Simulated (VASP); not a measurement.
Set up this calculation in VASP 6.6.1, as the native input.

```
Task                   : equation of state
Functional             : PBE
Potentials or basis    : VASP PAW PBE potentials, release 64 (Pt_sv_GW, Al_GW)
Cutoff                 : 520 eV
k mesh                 : 10 × 10 × 10
Occupations            : methfessel-paxton, width 0.1 eV
Spin                   : no spin polarisation
Tolerance level        : screening
Purpose                : choice of potentials
Eos scales             : [0.91, 0.94, 0.97, 1.0, 1.03, 1.06, 1.09]
Further INCAR settings : ALGO = Normal; EDIFF = 1e-07; NSW = 0
```

The structure of Al2Pt lies in POSCAR.step2:

```
Al2Pt
1.0
    0.0000000000      2.8946769513      2.8946769513
    2.8946769513      0.0000000000      2.8946769513
    2.8946769513      2.8946769513      0.0000000000
Pt Al
1 2
Direct
    0.0000000000      0.0000000000      0.0000000000
    0.7500000000      0.7500000000      0.7500000000
    0.2500000000      0.2500000000      0.2500000000
```

The structure of Al2Pt lies in POSCAR.step3:

```
Al2Pt
1.0
    0.0000000000      2.9251494743      2.9251494743
    2.9251494743      0.0000000000      2.9251494743
    2.9251494743      2.9251494743      0.0000000000
Pt Al
1 2
Direct
    0.0000000000      0.0000000000      0.0000000000
    0.7500000000      0.7500000000      0.7500000000
    0.2500000000      0.2500000000      0.2500000000
```

The structure of Al2Pt lies in POSCAR.step4:

```
Al2Pt
1.0
    0.0000000000      2.9550000000      2.9550000000
    2.9550000000      0.0000000000      2.9550000000
    2.9550000000      2.9550000000      0.0000000000
Pt Al
1 2
Direct
    0.0000000000      0.0000000000      0.0000000000
    0.7500000000      0.7500000000      0.7500000000
    0.2500000000      0.2500000000      0.2500000000
```

The structure of Al2Pt lies in POSCAR.step5:

```
Al2Pt
1.0
    0.0000000000      2.9842593286      2.9842593286
    2.9842593286      0.0000000000      2.9842593286
    2.9842593286      2.9842593286      0.0000000000
Pt Al
1 2
Direct
    0.0000000000      0.0000000000      0.0000000000
    0.7500000000      0.7500000000      0.7500000000
    0.2500000000      0.2500000000      0.2500000000
```

The structure of Al2Pt lies in POSCAR.step6:

```
Al2Pt
1.0
    0.0000000000      3.0129558903      3.0129558903
    3.0129558903      0.0000000000      3.0129558903
    3.0129558903      3.0129558903      0.0000000000
Pt Al
1 2
Direct
    0.0000000000      0.0000000000      0.0000000000
    0.7500000000      0.7500000000      0.7500000000
    0.2500000000      0.2500000000      0.2500000000
```

The structure of Al2Pt lies in POSCAR.step7:

```
Al2Pt
1.0
    0.0000000000      3.0411159887      3.0411159887
    3.0411159887      0.0000000000      3.0411159887
    3.0411159887      3.0411159887      0.0000000000
Pt Al
1 2
Direct
    0.0000000000      0.0000000000      0.0000000000
    0.7500000000      0.7500000000      0.7500000000
    0.2500000000      0.2500000000      0.2500000000
```

These files were run (other wordings do the same):

POSCAR.step1

```
Al2Pt
1.0
    0.0000000000      2.8635489802      2.8635489802
    2.8635489802      0.0000000000      2.8635489802
    2.8635489802      2.8635489802      0.0000000000
Pt Al
1 2
Direct
    0.0000000000      0.0000000000      0.0000000000
    0.7500000000      0.7500000000      0.7500000000
    0.2500000000      0.2500000000      0.2500000000
```

INCAR

```
ALGO = Normal
EDIFF = 1E-7
ENCUT = 520
GGA = PE
GGA_COMPAT = F
ISIF = 2
ISMEAR = 1
LASPH = T
LCHARG = F
LREAL = F
LWAVE = F
NELM = 120
NSW = 0
PREC = Accurate
SIGMA = 0.1
```

KPOINTS

```
k-points
0
Gamma
  10 10 10
```

Potentials or basis: VASP PAW PBE potentials, release 64 (Pt_sv_GW, Al_GW).

The run is started by

```bash
$ cat potpaw_PBE.64/Pt_sv_GW/POTCAR potpaw_PBE.64/Al_GW/POTCAR > POTCAR
$ cp POSCAR.step1 POSCAR
$ mpirun -np 1 vasp_std > vasp.out
$ cp POSCAR.step2 POSCAR
$ mpirun -np 1 vasp_std > vasp.out
$ cp POSCAR.step3 POSCAR
$ mpirun -np 1 vasp_std > vasp.out
$ cp POSCAR.step4 POSCAR
$ mpirun -np 1 vasp_std > vasp.out
$ cp POSCAR.step5 POSCAR
$ mpirun -np 1 vasp_std > vasp.out
$ cp POSCAR.step6 POSCAR
$ mpirun -np 1 vasp_std > vasp.out
$ cp POSCAR.step7 POSCAR
$ mpirun -np 1 vasp_std > vasp.out
```

It gave:

| Property | Result |
| --- | --- |
| Equilibrium volume | 17.50 Å³/atom |
| Bulk modulus | 130 GPa |
| Pressure derivative of the bulk modulus | 4.4 |

Run time: 5.4 min on 1 thread of Intel(R) Xeon(R) Platinum 8375C CPU @ 2.90GHz (Ice Lake) (shared host), peak memory 0.21 GiB.
